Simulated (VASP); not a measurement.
InRu2: relaxation of cell and atoms with PBE

InRu2:

```
CELL_PARAMETERS angstrom
0.00000 3.03250 3.03250
3.03250 0.00000 3.03250
3.03250 3.03250 0.00000
ATOMIC_POSITIONS crystal
In 0.00000 0.00000 0.00000
Ru 0.25000 0.25000 0.25000
Ru 0.50000 0.50000 0.50000
```

The cell was generated, and may not be a known phase.

```yaml
Program: VASP 6.6.1
Task: relaxation of cell and atoms
Functional: PBE
Potentials_or_basis: VASP PAW PBE potentials, release 64 (In_d, Ru_pv)
Cutoff: 600 eV
k_mesh: 14 × 14 × 14
Occupations: gaussian, width 0.1 eV
Spin: no spin polarisation
Dipole_correction: no
Further_INCAR_settings: ALGO = Fast; EDIFF = 1e-06; IBRION = 2; EDIFFG = -0.01; NSW = 100; ISIF = 3
```

The pressure after relaxing is 0.1 GPa and the band gap on the k mesh is zero (an odd number of electrons rules out a gap without spin polarisation).

Final structure:
```
CELL_PARAMETERS angstrom
0.00000 3.03250 3.03250
3.03250 0.00000 3.03250
3.03250 3.03250 0.00000
ATOMIC_POSITIONS crystal
In 0.00000 0.00000 0.00000
Ru 0.25000 0.25000 0.25000
Ru 0.50000 0.50000 0.50000
```

Levels at points of the mesh, in eV from the Fermi level:
```
           k point  band 16  band 17  band 18  band 19  band 20  band 21  band 22  band 23  band 24
(0.00, 0.00, 0.00)    -3.03    -3.03    -1.37    -1.37    -1.37     0.58     0.58     6.35     6.53
(0.50, 0.00, 0.00)    -2.92    -2.92    -2.53    -0.55    -0.55     0.15     0.15     0.82     5.56
(0.50, 0.50, 0.00)    -2.92    -2.37    -1.48    -1.39    -0.01    -0.01     0.42     0.93     0.93
```

It took 4.3 min on 1 thread of Intel(R) Xeon(R) Platinum 8275CL CPU @ 3.00GHz (Skylake/Cascade Lake), with other jobs on the host, peak memory 0.32 GiB.

Caveat: the relaxation stopped at its first step, so nothing moved; spin-orbit coupling is left out, which moves the levels of the heavy elements.
